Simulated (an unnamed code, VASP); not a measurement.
Two plane-wave programs on TiO2

```
Ti O
1.0
    -1.88890    1.88890    4.83963
     1.88890   -1.88890    4.83963
     1.88890    1.88890   -4.83963
Ti O
2 4
Cartesian
  0.0000 1.8889 2.4198
  0.0000 0.0000 0.0000
  0.0000 1.8889 0.4250
  0.0000 0.0000 7.6845
  0.0000 0.0000 1.9948
  0.0000 1.8889 4.4146
```

Change from the starting cell: uniaxial_z strain +1.0%.

Alike in both runs: task single point; functional r2SCAN; k mesh 10 × 10 × 10; no spin polarisation.

```csv
,VASP,unnamed code
version,VASP 6.6.1,unnamed code
potentials or method,"VASP PAW PBE potentials, release 64 (Ti_sv, O)","plane waves, PAW"
plane-wave cutoff (eV),520,500
occupations,"gaussian, width 0.01 eV",fixed
valence electrons in the cell,48,48
```

|  | VASP | unnamed code | unnamed code less VASP |
| --- | --- | --- | --- |
| gap on the k mesh at the Fermi level (eV) | 2.59 | 2.56 | -0.022 |
| pressure (GPa) | -0.5 | -1.7 | -1.19 |
| traceless stress, the component that is largest in VASP (GPa) | -0.53 | -0.36 | +0.162 |
| rms of the force components (eV/Å) | 0.014 | 0.001 | -0.0127 |

VASP's potentials were made for PBE, not for r2SCAN. Atom by atom the forces differ by 0.013 eV/Å (rms over components).

Run times:

- unnamed code: 11 s of wall time on 2 threads of an AMD EPYC 7R13 (Zen 3), started by `dft run input.yaml --threads 2 --pin off --max-ram 29491MiB --backend cpu --events-out ev --progress --plain --runs-dir out`.

Each run was timed once on a host shared with other jobs, which can slow it. A run may also have computed things that aren't shown. The unnamed code was a development build. These times show the scale of the cost.
